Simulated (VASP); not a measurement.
Wanted: the native input for a VASP 6.6.1 run.

* Task: single point
* Functional: LDA
* Potentials or basis: VASP PAW LDA potentials, release 64 (Pd)
* Cutoff: 500 eV
* k mesh: 15 × 15 × 15
* Occupations: fermi-dirac, width 0.08 eV
* Spin: no spin polarisation
* Dipole correction: no
* Further INCAR settings: ALGO = Normal; EDIFF = 1e-06; NBANDS = 17

The structure of Pd lies in POSCAR:

```
Pd
1.0
    0.0000000000      2.2217412738      2.2217412738
    2.2217412738      0.0000000000      2.2217412738
    2.2217412738      2.2217412738      0.0000000000
Pd
2
Direct
   -0.1250000000     -0.1250000000     -0.1250000000
    0.1250000000      0.1250000000      0.1250000000
```

This isn't the form of Pd at room conditions, which is fcc.

One way to write it, as run:

INCAR

```
SYSTEM = Pd
ALGO     = Normal         ! electronic algorithm
EDIFF    = 1E-6           ! SCF threshold, eV
ENCUT    = 500            ! plane-wave cutoff, eV
GGA      = CA             ! functional
GGA_COMPAT= .False.      
ISIF     = 2              ! what is computed and relaxed
ISMEAR   = -1             ! smearing method
LASPH    = .True.         ! aspherical terms in the spheres
LCHARG   = .True.         ! write CHGCAR
LELF     = .True.         ! ELF
LREAL    = .False.        ! projectors in reciprocal space
LVHAR    = .True.       
LWAVE    = .False.        ! write WAVECAR
NBANDS   = 17             ! bands
NELM     = 120            ! most SCF steps
PREC     = Accurate       ! precision mode
SIGMA    = 0.08           ! smearing width, eV
```

KPOINTS

```
k-points
0
Gamma
  15 15 15
  0 0 0
```

Potentials or basis: VASP PAW LDA potentials, release 64 (Pd).

Command:

```sh
$ cat potpaw_LDA.64/Pd/POTCAR > POTCAR
$ mpirun -np 1 vasp_std > vasp.out
```

It gave:

```
Pressure               : 337.8 GPa
Band gap on the k mesh : zero (bands 10 and 11 overlap by 1.21 eV)
```

Caveat: atoms lie so close that the PAW spheres overlap strongly, which falsifies energies and pressures; the cell stands under pressure.

It took 22 s on 1 thread of Intel Xeon 8481C, on a shared host, peak memory 0.15 GiB.
